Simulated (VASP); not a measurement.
# InP in VASP: further runs

The runs below take InP through single point, with PBE.

Everything below comes from runs of VASP 6.6.1. Logs are shortened: lines on timing, memory, paths and dates and some standing lists are left out, and cuts for length are marked.

## Step 1: The cell of the first run

It takes space group I4/mmm (No. 139, tetragonal). The conventional cell has a = 3.957 Å, b = 3.957 Å, c = 5.710 Å, α = 90.00°, β = 90.00°, γ = 90.00°. In (site symmetry 4/mmm) has 6 P at 2.80 to 2.85 Å within 3.7 Å. P (site symmetry 4/mmm) has 6 In at 2.80 to 2.85 Å within 3.7 Å.

## Step 2: Single point, PBE (equal xx and yy strain of -2 %)

Input file INCAR:

```
ALGO     = Normal         # electronic algorithm
EDIFF    = 1E-6           # SCF threshold, eV
ENCUT    = 520            # plane-wave cutoff, eV
GGA      = PE             # functional
ISIF     = 2              # what is computed and relaxed
ISMEAR   = -1             # smearing method
LASPH    = T              # aspherical terms in the spheres
LCHARG   = T              # write CHGCAR
LELF     = T              # ELF
LREAL    = F              # projectors in reciprocal space
LVHAR    = T            
LWAVE    = F              # write WAVECAR
NBANDS   = 16             # bands
NELM     = 60             # most SCF steps
PREC     = Accurate       # precision mode
SIGMA    = 0.03           # smearing width, eV
```

Input file KPOINTS:

```
k-points
0
Gamma
  11 11 11
```

Input file POSCAR:

```
InP
1.0
    0.0000000000      2.7979000000      2.8550000000
    2.7979000000      0.0000000000      2.8550000000
    2.7979000000      2.7979000000      0.0000000000
In P
1 1
Direct
    0.0000000000      0.0000000000      0.0000000000
    0.5000000000      0.5000000000      0.5000000000
```

Potentials or basis: VASP PAW PBE potentials, release 64 (In_d, P).

Run with:

```console
cat potpaw_PBE.64/In_d/POTCAR potpaw_PBE.64/P/POTCAR > POTCAR
mpirun -np 1 vasp_std > vasp.out
```

OUTCAR:

```text
EDIFF = 1E-6
   ENCUT = 520
   GGA = PE
   ISIF = 2
   ISMEAR = -1
   LASPH = T
   LREAL = F
   NELM = 60
   PREC = Accurate

 ion  position               nearest neighbor table
   1  0.000  0.000  0.000-   2 2.80   2 2.80   2 2.80   2 2.80   2 2.85   2 2.85
   2  0.500  0.500  0.500-   1 2.80   1 2.80   1 2.80   1 2.80   1 2.85   1 2.85

  LATTYP: Found a body centered tetragonal cell.
 ALAT       =     3.9568281262
 C/A-ratio  =     1.4430750636

  Lattice vectors:

 A1 = (  -2.7979000000,   0.0000000000,   2.8550000000)
 A2 = (   2.7979000000,   0.0000000000,   2.8550000000)
 A3 = (   0.0000000000,   2.7979000000,  -2.8550000000)

Analysis of symmetry for initial positions (statically):
=====================================================================
 Subroutine PRICEL returns:
 Original cell was already a primitive cell.

 Routine SETGRP: Setting up the symmetry group for a
 body centered tetragonal supercell.

 Subroutine GETGRP returns: Found 16 space group operations
 (whereof 16 operations were pure point group operations)
 out of a pool of 16 trial point group operations.

The static configuration has the point symmetry D_4h.

Analysis of symmetry for dynamics (positions and initial velocities):
=====================================================================
 Subroutine PRICEL returns:
 Original cell was already a primitive cell.

 Routine SETGRP: Setting up the symmetry group for a
 body centered tetragonal supercell.

 Subroutine GETGRP returns: Found 16 space group operations
 (whereof 16 operations were pure point group operations)
 out of a pool of 16 trial point group operations.

The dynamic configuration has the point symmetry D_4h.

 Subroutine INISYM returns: Found 16 space group operations
 (whereof 16 operations are pure point group operations),
 and found     1 'primitive' translations

----------------------------------------------------------------------------------------

                                     Primitive cell

  volume of cell :      44.6993

  direct lattice vectors                    reciprocal lattice vectors
     0.000000000  2.797900000  2.855000000    -0.178705458  0.178705458  0.175131349
     2.797900000  0.000000000  2.855000000     0.178705458 -0.178705458  0.175131349
     2.797900000  2.797900000  0.000000000     0.178705458  0.178705458 -0.175131349

  length of vectors
     3.997407836  3.997407836  3.956828126     0.307477268  0.307477268  0.307477268

  position of ions in fractional coordinates (direct lattice)
     0.000000000  0.000000000  0.000000000
     0.500000000  0.500000000  0.500000000

  ion indices of the primitive-cell ions
   primitive index   ion index
                 1           1
                 2           2

----------------------------------------------------------------------------------------

 KPOINTS: k-points

Automatic generation of k-mesh.
 Grid dimensions read from file:
 generate k-points for:   11   11   11

 Generating k-lattice:

  Cartesian coordinates                     Fractional coordinates (reciprocal lattice)
    -0.016245951  0.016245951  0.015921032     0.090909091 -0.000000000  0.000000000
     0.016245951 -0.016245951  0.015921032    -0.000000000  0.090909091  0.000000000
     0.016245951  0.016245951 -0.015921032     0.000000000  0.000000000  0.090909091

  Length of vectors
     0.027952479  0.027952479  0.027952479

  Shift w.r.t. Gamma in fractional coordinates (k-lattice)
     0.000000000  0.000000000  0.000000000

 Subroutine IBZKPT returns following result:
 ===========================================

 Found    126 irreducible k-points:

 Following reciprocal coordinates:
            Coordinates               Weight
  0.000000  0.000000  0.000000      1.000000
  0.090909 -0.000000  0.000000      8.000000
  0.181818 -0.000000  0.000000      8.000000
  0.272727  0.000000  0.000000      8.000000
  0.363636  0.000000  0.000000      8.000000
  0.454545 -0.000000  0.000000      8.000000
[... 16 lines left out ...]
 -0.272727  0.181818  0.000000      8.000000
 -0.181818  0.181818  0.000000      4.000000
 [... further k-points ...]
   k-points           NKPTS =    126   k-points in BZ     NKDIM =    126   number of bands    NBANDS=     16
   number of dos      NEDOS =    301   number of ions     NIONS =      2
   total plane-waves  NPLWV =  27000
   dimension x,y,z NGX =    30 NGY =   30 NGZ =   30
   dimension x,y,z NGXF=    60 NGYF=   60 NGZF=   60
   ions per type =               1   1
   NGX,Y,Z   is equivalent  to a cutoff of  12.48, 12.48, 12.60 a.u.
   NGXF,Y,Z  is equivalent  to a cutoff of  24.95, 24.95, 25.21 a.u.
 SYSTEM =  unknown system
   PREC   = accura    normal or accurate (medium, high low for compatibility)
   ISTART =      0    job   : 0-new  1-cont  2-samecut
   ICHARG =      2    charge: 1-file 2-atom 10-const
   ISPIN  =      1    spin polarized calculation?
   LNONCOLLINEAR =      F non collinear calculations
[... 108 lines left out ...]
  band No.  band energies     occupation
      1      -7.7786      2.00000
      2      -7.7747      2.00000
      3      -7.7221      2.00000
      4      -7.6623      2.00000
      5      -7.6599      2.00000
      6      -3.8459      2.00000
[... 8 lines left out ...]
     15      16.3363      0.00000
     16      16.4153      0.00000

 k-point     6 :       0.4545   -0.0000    0.0000
  band No.  band energies     occupation
      1      -7.7871      2.00000
      2      -7.7823      2.00000
      3      -7.7237      2.00000
      4      -7.6520      2.00000
      5      -7.6482      2.00000
      6      -3.3939      2.00000
[... 8 lines left out ...]
     15      17.3320      0.00000
     16      17.4681      0.00000

 k-point     7 :       0.0909    0.0909    0.0000
  band No.  band energies     occupation
      1      -7.7483      2.00000
      2      -7.7319      2.00000
      3      -7.7260      2.00000
      4      -7.7085      2.00000
      5      -7.7085      2.00000
      6      -5.0933      2.00000
[... 8 lines left out ...]
     15      15.4041      0.00000
     16      15.4041      0.00000

 k-point     8 :       0.1818    0.0909    0.0000
  band No.  band energies     occupation
      1      -7.7628      2.00000
      2      -7.7350      2.00000
      3      -7.7267      2.00000
      4      -7.7005      2.00000
      5      -7.6964      2.00000
      6      -4.8697      2.00000
[... 8 lines left out ...]
     15      15.3343      0.00000
     16      15.5032      0.00000

 k-point     9 :       0.2727    0.0909    0.0000
  band No.  band energies     occupation
      1      -7.7786      2.00000
      2      -7.7471      2.00000
      3      -7.7236      2.00000
      4      -7.6893      2.00000
      5      -7.6778      2.00000
      6      -4.4722      2.00000
[... 8 lines left out ...]
     15      15.6743      0.00000
     16      15.8425      0.00000
[... 172 lines left out ...]
 k-point    19 :       0.3636    0.1818    0.0000
  band No.  band energies     occupation
      1      -7.8342      2.00000
      2      -7.7387      2.00000
      3      -7.7316      2.00000
      4      -7.6724      2.00000
      5      -7.6568      2.00000
      6      -3.8722      2.00000
[... 8 lines left out ...]
     15      17.3470      0.00000
     16      17.4434      0.00000

 k-point    20 :       0.4545    0.1818    0.0000
  band No.  band energies     occupation
      1      -7.8399      2.00000
      2      -7.7535      2.00000
      3      -7.7214      2.00000
      4      -7.6694      2.00000
      5      -7.6465      2.00000
      6      -3.3459      2.00000
[... 8 lines left out ...]
     15      18.0069      0.00000
     16      18.4097      0.00000

 k-point    21 :      -0.4545    0.1818    0.0000
  band No.  band energies     occupation
      1      -7.8323      2.00000
      2      -7.7663      2.00000
      3      -7.7115      2.00000
      4      -7.6686      2.00000
      5      -7.6466      2.00000
      6      -3.0216      2.00000
[... 8 lines left out ...]
     15      17.4205      0.00000
     16      18.1111      0.00000

 k-point    22 :      -0.3636    0.1818    0.0000
  band No.  band energies     occupation
      1      -7.8139      2.00000
      2      -7.7739      2.00000
      3      -7.7074      2.00000
      4      -7.6681      2.00000
      5      -7.6562      2.00000
      6      -3.1890      2.00000
[... 8 lines left out ...]
     15      16.3552      0.00000
     16      17.7867      0.00000

 k-point    23 :      -0.2727    0.1818    0.0000
  band No.  band energies     occupation
      1      -7.7894      2.00000
      2      -7.7747      2.00000
      3      -7.7100      2.00000
      4      -7.6713      2.00000
      5      -7.6686      2.00000
      6      -3.6900      2.00000
[... 8 lines left out ...]
     15      16.3353      0.00000
     16      18.5493      0.00000

 k-point    24 :      -0.1818    0.1818    0.0000
  band No.  band energies     occupation
      1      -7.7697      2.00000
      2      -7.7659      2.00000
      3      -7.7151      2.00000
      4      -7.6860      2.00000
      5      -7.6737      2.00000
      6      -4.2141      2.00000
[... 8 lines left out ...]
     15      16.1299      0.00000
     16      17.3187      0.00000

 [... further k-points ...]
[... 5 lines left out ...]
  --------------------------------------------------------------------------------------
  -------------------------------------------------------------------------------------
  Total       -0.7382224     -0.7382224     -1.3008295      0.0000000      0.0000000     -0.0000000
  in kB      -26.4604561    -26.4604561    -46.6262477      0.0000000      0.0000000     -0.0000000
  external PRESSURE =     -33.1823867 kB  Pullay stress =       0.0000000 kB

 VOLUME and BASIS-vectors are now :
 -----------------------------------------------------------------------------
  energy-cutoff  :      520.00
  volume of cell :       44.70
      direct lattice vectors                 reciprocal lattice vectors
     0.000000000  2.797900000  2.855000000    -0.178705458  0.178705458  0.175131349
     2.797900000  0.000000000  2.855000000     0.178705458 -0.178705458  0.175131349
     2.797900000  2.797900000  0.000000000     0.178705458  0.178705458 -0.175131349

 POSITION                                       TOTAL-FORCE (eV/Angst)
 -----------------------------------------------------------------------------------
      0.00000      0.00000      0.00000        -0.000000      0.000000     -0.000000
      2.79790      2.79790      2.85500         0.000000     -0.000000      0.000000
 -----------------------------------------------------------------------------------
    total drift:                               -0.000000      0.000000      0.000000

  FREE ENERGIE OF THE ION-ELECTRON SYSTEM (eV)
  ---------------------------------------------------
  free  energy   TOTEN  =        -7.8939130528 eV

  energy  without entropy=       -7.8915654454  energy(sigma->0) =       -7.89273925
```

Run time: 50 s. Hardware: 1 thread of Intel Xeon 6975P-C (Granite Rapids), shared host; peak memory 0.23 GiB.

Results:

```yaml
Free_energy: -7.8939 eV
Pressure: -3.3 GPa
Band_gap_on_the_k_mesh: zero (bands 9 and 10 overlap by 2.40 eV)
```

Levels at points of the mesh, in eV from the Fermi level:
```csv
k point,band 6,band 7,band 8,band 9,band 10,band 11,band 12,band 13
"(0.00, 0.00, 0.00)",-11.62,-0.29,-0.29,-0.11,0.15,7.02,7.16,7.16
```

Caveat: the cell differs from its parent crystal (equal xx and yy strain of -2 %); the cell stands under tension; spin-orbit coupling is left out, which moves the levels of the heavy elements.

## Step 3: Single point, PBE (equal xx and yy strain of +1 %)

Input file INCAR:

```
SYSTEM = InP
ALGO = Normal ; EDIFF = 1E-6
ENCUT = 520 ; GGA = PE
ISIF = 2 ; ISMEAR = -1
LASPH = .TRUE. ; LCHARG = .TRUE.
LELF = .TRUE. ; LREAL = .FALSE.
LVHAR = .TRUE. ; LWAVE = .FALSE.
NBANDS = 16 ; NELM = 60
PREC = Accurate ; SIGMA = 0.03
```

Input file KPOINTS:

```
k-points
0
G
  11 11 11
  0 0 0
```

Input file POSCAR:

```
InP
1.0
    0.0000000000      2.8835500000      2.8550000000
    2.8835500000      0.0000000000      2.8550000000
    2.8835500000      2.8835500000      0.0000000000
In P
1 1
Direct
    0.0000000000      0.0000000000      0.0000000000
    0.5000000000      0.5000000000      0.5000000000
```

Potentials or basis: VASP PAW PBE potentials, release 64 (In_d, P).

Run with:

```console
cat potpaw_PBE.64/In_d/POTCAR potpaw_PBE.64/P/POTCAR > POTCAR
mpirun -np 1 vasp_std > vasp.out
```

Run time: 54 s. Hardware: 1 thread of Intel Xeon 6975P-C (Granite Rapids), shared host; peak memory 0.23 GiB.

The run converged. Its results:

- Free energy: -7.8130 eV
- Pressure: -6.3 GPa
- Band gap on the k mesh: zero (bands 9 and 10 overlap by 2.26 eV)

Stress tensor (GPa, compression positive):
```
-6.49  0.00  0.00
 0.00 -6.49  0.00
 0.00  0.00 -5.77
```

Levels at points of the mesh, in eV from the Fermi level:
| k point | band 5 | band 6 | band 7 | band 8 | band 9 | band 10 | band 11 | band 12 | band 13 | band 14 |
| --- | --- | --- | --- | --- | --- | --- | --- | --- | --- | --- |
| (0.00, 0.00, 0.00) | -14.07 | -11.22 | -0.29 | -0.24 | -0.16 | -0.16 | 7.08 | 7.08 | 7.14 | 7.74 |

Caveat: the cell differs from its parent crystal (equal xx and yy strain of +1 %); the cell stands under tension; spin-orbit coupling is left out, which moves the levels of the heavy elements.

## Step 4: Single point, PBE (equal xx and yy strain of +3 %)

Input file INCAR:

```
ALGO = Normal ; EDIFF = 1E-6
ENCUT = 520 ; GGA = PE
ISIF = 2 ; ISMEAR = -1
LASPH = True ; LCHARG = True
LELF = True ; LREAL = False
LVHAR = True ; LWAVE = False
NBANDS = 16 ; NELM = 100
PREC = Accurate ; SIGMA = 0.03
```

Input file KPOINTS:

```
k-points
0
Gamma
  11 11 11
```

Input file POSCAR:

```
InP
1.0
    0.0000000000      2.9406500000      2.8550000000
    2.9406500000      0.0000000000      2.8550000000
    2.9406500000      2.9406500000      0.0000000000
In P
1 1
Direct
    0.0000000000      0.0000000000      0.0000000000
    0.5000000000      0.5000000000      0.5000000000
```

Run with:

```console
cat potpaw_PBE.64/In_d/POTCAR potpaw_PBE.64/P/POTCAR > POTCAR
mpirun -np 1 vasp_std > vasp.out
```

Run time: 40 s. Hardware: 1 thread of Intel Xeon 6975P-C (Granite Rapids), shared host; peak memory 0.24 GiB.

The run converged. Its results:

| Quantity | Value |
| --- | --- |
| Free energy | -7.7262 eV |
| Pressure | -7.6 GPa |
| Band gap on the k mesh | zero (bands 9 and 10 overlap by 2.18 eV) |

Stress tensor (GPa, compression positive):
```
-8.14  0.00  0.00
 0.00 -8.14  0.00
 0.00  0.00 -6.45
```

Levels at points of the mesh, in eV from the Fermi level:
```csv
k point,band 7,band 8,band 9,band 10,band 11,band 12
"(0.00, 0.00, 0.00)",-0.54,-0.34,-0.08,-0.08,7.03,7.03
```

Caveat: the cell differs from its parent crystal (equal xx and yy strain of +3 %); the cell stands under tension; spin-orbit coupling is left out, which moves the levels of the heavy elements.

## Step 5: Single point, PBE (equal xy, yz and zx shear strains of -3 %)

Input file INCAR:

```
SYSTEM = InP
PREC = Accurate ; ENCUT = 520
EDIFF = 1E-6 ; ISMEAR = -1
SIGMA = 0.03 ; LREAL = .False.
LASPH = .True. ; NELM = 100
ALGO = Normal ; ISIF = 2
LWAVE = .False. ; LCHARG = .True.
GGA = PE ; LELF = .True.
LVHAR = .True. ; NBANDS = 16
```

Input file KPOINTS:

```
regular mesh
0
Gamma
  11 11 11
  0 0 0
```

Input file POSCAR:

```
InP
1.0
   -0.0856500000      2.8121750000      2.8121750000
    2.8121750000     -0.0856500000      2.8121750000
    2.8121750000      2.8121750000     -0.0856500000
In P
1 1
Direct
    0.0000000000      0.0000000000      0.0000000000
    0.5000000000      0.5000000000      0.5000000000
```

Run with:

```console
cat potpaw_PBE.64/In_d/POTCAR potpaw_PBE.64/P/POTCAR > POTCAR
mpirun -np 1 vasp_std > vasp.out
```

It took 41 s on 1 thread of Intel Xeon 6975P-C (Granite Rapids), shared host; peak memory 0.24 GiB.

The run converged. Its results:

```
Free energy            : -7.8377 eV
Pressure               : -5.4 GPa
Band gap on the k mesh : zero (bands 9 and 10 overlap by 2.19 eV)
```

Stress tensor (GPa, compression positive):
```
-5.35  0.80  0.80
 0.80 -5.35  0.80
 0.80  0.80 -5.35
```

Levels at points of the mesh, in eV from the Fermi level:
| k point | band 6 | band 7 | band 8 | band 9 | band 10 | band 11 | band 12 | band 13 |
| --- | --- | --- | --- | --- | --- | --- | --- | --- |
| (0.00, 0.00, 0.00) | -11.37 | -0.36 | -0.36 | -0.20 | 0.05 | 6.87 | 6.87 | 7.55 |

Caveat: the cell differs from its parent crystal (equal xy, yz and zx shear strains of -3 %); the cell stands under tension; spin-orbit coupling is left out, which moves the levels of the heavy elements.

## Step 6: Single point, PBE (equal xy, yz and zx shear strains of -1 %)

Input file INCAR:

```
SYSTEM = InP
PREC     = Accurate       ! precision mode
ENCUT    = 520            ! plane-wave cutoff, eV
EDIFF    = 1E-6           ! SCF threshold, eV
ISMEAR   = -1             ! smearing method
SIGMA    = 0.03           ! smearing width, eV
LREAL    = .False.        ! projectors in reciprocal space
LASPH    = .True.         ! aspherical terms in the spheres
NELM     = 100            ! most SCF steps
ALGO     = Normal         ! electronic algorithm
ISIF     = 2              ! what is computed and relaxed
LWAVE    = .False.        ! write WAVECAR
LCHARG   = .False.        ! write CHGCAR
GGA      = PE             ! functional
NBANDS   = 16             ! bands
```

KPOINTS is that of step 5.

Input file POSCAR:

```
InP
1.0
   -0.0285500000      2.8407250000      2.8407250000
    2.8407250000     -0.0285500000      2.8407250000
    2.8407250000      2.8407250000     -0.0285500000
In P
1 1
Direct
    0.0000000000      0.0000000000      0.0000000000
    0.5000000000      0.5000000000      0.5000000000
```

Potentials or basis: VASP PAW PBE potentials, release 64 (In_d, P).

Run with:

```console
cat potpaw_PBE.64/In_d/POTCAR potpaw_PBE.64/P/POTCAR > POTCAR
mpirun -np 1 vasp_std > vasp.out
```

It took 38 s on 1 thread of Intel Xeon 6975P-C (Granite Rapids), shared host; peak memory 0.24 GiB.

Results (log left out):

```
Free energy            : -7.8463 eV
Pressure               : -5.4 GPa
Band gap on the k mesh : zero (bands 9 and 10 overlap by 2.26 eV)
```

Stress tensor (GPa, compression positive):
```
-5.40  0.28  0.28
 0.28 -5.40  0.28
 0.28  0.28 -5.40
```

Levels at points of the mesh, in eV from the Fermi level:
```tsv
k point	band 5	band 6	band 7	band 8	band 9	band 10	band 11	band 12	band 13	band 14
(0.00, 0.00, 0.00)	-14.08	-11.35	-0.25	-0.25	-0.16	-0.11	7.03	7.03	7.25	7.94
```

Caveat: the cell differs from its parent crystal (equal xy, yz and zx shear strains of -1 %); the cell stands under tension; spin-orbit coupling is left out, which moves the levels of the heavy elements.

## Step 7: Summary

```csv
cell,gap on the mesh (eV),pressure (GPa)
"a = 3.997, b = 3.997, c = 3.957 Å, angles 60.3, 60.3, 59.3°, 2 atoms",none,-3.3
"a = 4.058, b = 4.058, c = 4.078 Å, angles 59.8, 59.8, 60.3°, 2 atoms",none,-6.3
"a = 4.099, b = 4.099, c = 4.159 Å, angles 59.5, 59.5, 61.0°, 2 atoms",none,-7.6
"a = 3.978 Å, angles 62.0°, 2 atoms",none,-5.4
"a = 4.017 Å, angles 60.7°, 2 atoms",none,-5.4
```

Alike in all rows: task single point; level PBE; potentials or basis VASP PAW PBE potentials, release 64 (In_d, P); no spin polarisation; k mesh 11 × 11 × 11; cutoff (eV) 520; smearing fermi-dirac 0.03 eV.

Caveats: the cell stands under tension; spin-orbit coupling is left out, which moves the levels of the heavy elements.

Absolute energies hang on the potentials; compare differences alone.
